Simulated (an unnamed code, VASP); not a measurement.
## One calculation of ZnS, two programs

```xyz
4
Lattice="3.9209 0.0000 0.0000 -1.9605 3.3956 0.0000 0.0000 0.0000 6.4307" Properties=species:S:1:pos:R:3 pbc="T T T"
Zn    0.0000    2.2638    0.0017
Zn    1.9605    1.1319    3.2171
S     0.0000    2.2638    2.4098
S     1.9605    1.1319    5.6252
```

Change from the starting cell: equal strain along all axes, cell held, atoms relaxed: +2.0 %.

Alike in both runs: task relaxation of the atoms; functional PBE; k mesh 12 × 12 × 4; occupations gaussian, width 0.02 eV; no spin polarisation.

|  | VASP | unnamed code |
| --- | --- | --- |
| version | VASP 6.6.1 | unnamed code |
| potentials or method | VASP PAW PBE potentials, release 64 (Zn, S) | scalar-relativistic, plane waves, PAW |
| plane-wave cutoff (eV) | 520 | 420 |
| valence electrons in the cell | 36 | 36 |

```csv
,VASP,unnamed code,unnamed code less VASP
"gap on the k mesh at the Fermi level, each at its own relaxed structure (eV)",1.82,1.82,0.000
```

The unnamed code's warnings: stress scf threshold loose.

How long it took:

- unnamed code: 12 s of wall time on 1 thread of an Intel Xeon 6975P-C (Granite Rapids), started by `dft run input.yaml --threads 1 --pin off --max-ram 2560MiB --backend cpu --events-out ev --progress --plain --runs-dir out`.

Each time is that of a single run on a shared host, so it is rough. The unnamed code's time covers its whole relaxation, of 3 steps. The unnamed code was a development build. These times show the scale of the cost.
